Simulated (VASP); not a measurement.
Set up this calculation in VASP 6.6.1, as the native input.

```
Task                   : relaxation of cell and atoms
Functional             : r2SCAN
Potentials or basis    : VASP PAW PBE potentials, release 64 (Ga_d, Be)
Cutoff                 : 600 eV
k mesh                 : 9 × 9 × 9
Occupations            : fermi-dirac, width 0.05 eV
Spin                   : no spin polarisation
Dipole correction      : no
Further INCAR settings : ALGO = Normal; EDIFF = 1e-07; IBRION = 2; EDIFFG = -0.005; NSW = 70; ISIF = 3
```

Crystal: Be2Ga (C15 type).

```
Ga Be
1.0
     0.00000    3.18740    3.18740
     3.18740    0.00000    3.18740
     3.18740    3.18740    0.00000
Ga Be
2 4
Cartesian
  0.7969 0.7969 0.7969
  -0.7969 -0.7969 -0.7969
  3.1874 3.1874 3.1874
  1.5937 1.5937 3.1874
  1.5937 3.1874 1.5937
  3.1874 1.5937 1.5937
```

These files were run (other wordings do the same):

POSCAR

```
Be2Ga
1.0
    0.0000000000      3.1874049184      3.1874049184
    3.1874049184      0.0000000000      3.1874049184
    3.1874049184      3.1874049184      0.0000000000
Ga Be
2 4
Direct
    0.1250000000      0.1250000000      0.1250000000
   -0.1250000000     -0.1250000000     -0.1250000000
    0.5000000000      0.5000000000      0.5000000000
    0.5000000000      0.5000000000      0.0000000000
    0.5000000000      0.0000000000      0.5000000000
    0.0000000000      0.5000000000      0.5000000000
```

INCAR.step1

```
SYSTEM = Be2Ga
PREC     = Accurate       ! precision mode
ENCUT    = 600            ! plane-wave cutoff, eV
ISMEAR   = -1             ! smearing method
SIGMA    = 0.05           ! smearing width, eV
LREAL    = .FALSE.        ! projectors in reciprocal space
LASPH    = .TRUE.         ! aspherical terms in the spheres
NELM     = 80             ! most SCF steps
GGA      = PE             ! functional
ALGO     = Normal         ! electronic algorithm
EDIFF    = 1E-4           ! SCF threshold, eV
LWAVE    = .TRUE.         ! write WAVECAR
LCHARG   = .FALSE.        ! write CHGCAR
```

INCAR.step2

```
SYSTEM = Be2Ga
PREC     = Accurate       ! precision mode
ENCUT    = 600            ! plane-wave cutoff, eV
EDIFF    = 1E-7           ! SCF threshold, eV
ISMEAR   = -1             ! smearing method
SIGMA    = 0.05           ! smearing width, eV
LREAL    = .FALSE.        ! projectors in reciprocal space
LASPH    = .TRUE.         ! aspherical terms in the spheres
NELM     = 80             ! most SCF steps
ALGO     = Normal         ! electronic algorithm
ISIF     = 3              ! what is computed and relaxed
LWAVE    = .FALSE.        ! write WAVECAR
LCHARG   = .FALSE.        ! write CHGCAR
METAGGA  = R2SCAN         ! meta-GGA
LMIXTAU  = .TRUE.       
IBRION   = 2              ! ionic algorithm
NSW      = 70             ! ionic steps
EDIFFG   = -0.005         ! ionic threshold
ISTART   = 1
```

KPOINTS

```
Automatic mesh
0
G
  9 9 9
  0 0 0
```

Potentials or basis: VASP PAW PBE potentials, release 64 (Ga_d, Be).

Launch:

```console
$ cat potpaw_PBE.64/Ga_d/POTCAR potpaw_PBE.64/Be/POTCAR > POTCAR
$ cp INCAR.step1 INCAR
$ mpirun -np 1 vasp_std > vasp.out
$ cp INCAR.step2 INCAR
$ mpirun -np 1 vasp_std > vasp.out
```

Results of the run:

```yaml
Relaxed_volume: 10.81 Å³/atom
Relaxed_cell: a = 4.511 Å, b = 4.511 Å, c = 4.511 Å, α = 60.00°, β = 60.00°, γ = 60.00°
Space_group_after_relaxing_to_0.1_Å: Fd-3m (No. 227)
Energy_gained_by_relaxing: 0.0 meV/atom
Ionic_steps: 2
Pressure_after_relaxing: 0.0 GPa
Band_gap_on_the_k_mesh: zero (bands 17 and 18 overlap by 5.16 eV)
```

Caveat: the PAW data sets were made with another functional, which shifts forces and pressure a little.

Wall time 3.8 min on 1 thread of Intel(R) Xeon(R) Platinum 8488C (Sapphire Rapids), on a shared host, peak memory 0.25 GiB.
